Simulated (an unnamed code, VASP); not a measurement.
Ca: VASP beside the unnamed code

Contents of INCAR:

```
PREC = Accurate
ENCUT = 520
EDIFF = 1E-7
ISMEAR = 0
SIGMA = 0.1
LREAL = F
LASPH = T
NELM = 60
ALGO = Normal
ISIF = 2
LWAVE = F
LCHARG = T
LELF = T
LVHAR = T
NBANDS = 11
```

File KPOINTS:

```
regular mesh
0
Gamma
  14 14 14
```

The input POSCAR:

```
Ca
1.0
    0.0000000000      2.7465791493      2.7465791493
    2.7465791493      0.0000000000      2.7465791493
    2.7465791493      2.7465791493      0.0000000000
Ca
1
Direct
    0.0000000000      0.0000000000      0.0000000000
```

Input for the unnamed code:

```yaml
crystal:
  lattice:
    - [0.0, 2.7465791493, 2.7465791493]
    - [2.7465791493, 0.0, 2.7465791493]
    - [2.7465791493, 2.7465791493, 0.0]
  atoms:
    - { symbol: Ca, position: [0.0, 0.0, 0.0] }
basis:
  ecutwfc: 420
kpoints:
  mp_grid: { grid: [14, 14, 14] }
hamiltonian:
  xc: lda
  pseudopotentials: { kind: paw, paw: { folder: soft_1 } }
scf:
  occupations: { method: gaussian, width: 0.1 }
output:
  forces: true
  stress: true
  eigenvalues: true
  write_density: true
  write_potential: true
  elf: true
  volumetric_format: npy
```

Alike in both runs: task single point; functional LDA; k mesh 14 × 14 × 14; occupations gaussian, width 0.1 eV; no spin polarisation.

```csv
,VASP,unnamed code
version,VASP 6.6.1,unnamed code
potentials or method,"VASP PAW LDA potentials, release 64 (Ca_sv), cutoff 520 eV","scalar-relativistic, plane waves, PAW"
valence electrons in the cell,10,10
```

The unnamed code gave:

```
gap on the k mesh at the Fermi level (eV) : none
pressure (GPa)                            : -1.5
```

Task: Which values does VASP return?

Result: gap on the k mesh at the Fermi level (eV): none; pressure (GPa): -1.4.

LDA's correlation is that of Perdew and Zunger in VASP and of Perdew and Wang (1992) in the unnamed code. A gap of «none» marks a metal or a gap that the smearing closes.

Time and hardware:

- unnamed code: 0.88 s of wall time on 4 threads of an Arm Neoverse V2, started by `dft run input.yaml --threads 4 --pin off --max-ram 10240MiB --backend cpu --events-out ev --progress --plain --runs-dir out`.

Each time is that of a single run on a host shared with other jobs, which can slow it. A time includes anything else that the run computed. The unnamed code was a development build.
